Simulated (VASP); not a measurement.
Input of a VASP 6.6.1 run:

The input POSCAR:

```
Lu
1.0
    0.0000000000      2.2936453642      2.2936453642
    2.2936453642      0.0000000000      2.2936453642
    2.2936453642      2.2936453642      0.0000000000
Lu
1
Direct
    0.0000000000      0.0000000000      0.0000000000
```

INCAR.step1

```
SYSTEM = Lu
  PREC = Accurate
  ENCUT = 660
  ISMEAR = 1
  SIGMA = 0.05
  LREAL = .FALSE.
  LASPH = .TRUE.
  NELM = 120
  NBANDS = 18
  GGA = PE
  ALGO = Normal
  EDIFF = 1E-5
  LWAVE = .TRUE.
  LCHARG = .FALSE.
  GGA_COMPAT = .FALSE.
```

File INCAR.step2:

```
SYSTEM = Lu
  PREC = Accurate
  ENCUT = 660
  EDIFF = 1E-6
  ISMEAR = 1
  SIGMA = 0.05
  LREAL = .FALSE.
  LASPH = .TRUE.
  NELM = 120
  ALGO = Normal
  ISIF = 2
  LWAVE = .FALSE.
  LCHARG = .FALSE.
  METAGGA = R2SCAN
  LMIXTAU = .TRUE.
  NBANDS = 18
  ISTART = 1
  GGA_COMPAT = .FALSE.
```

File KPOINTS:

```
regular mesh
0
G
  8 8 8
  0 0 0
```

Potentials or basis: VASP PAW PBE potentials, release 64 (Lu).

Launch:

```bash
$ cat potpaw_PBE.64/Lu/POTCAR > POTCAR
$ cp INCAR.step1 INCAR
$ mpirun -np 1 vasp_std > vasp.out
$ cp INCAR.step2 INCAR
$ mpirun -np 1 vasp_std > vasp.out
```

Question: Predict the pressure.

Answer: 10.7 GPa.

Question: What does it give for the band gap on the k mesh?

Answer: Zero (an odd number of electrons rules out a gap without spin polarisation).

Caveat: the cell stands under pressure; the PAW data sets were made with another functional, which shifts forces and pressure a little; spin-orbit coupling is left out, which moves the levels of the heavy elements.

Timing: the r2SCAN single point behind this took 76 s of wall time on one MPI rank of Intel Xeon 8481C. The host was shared with other jobs, which can slow a run.
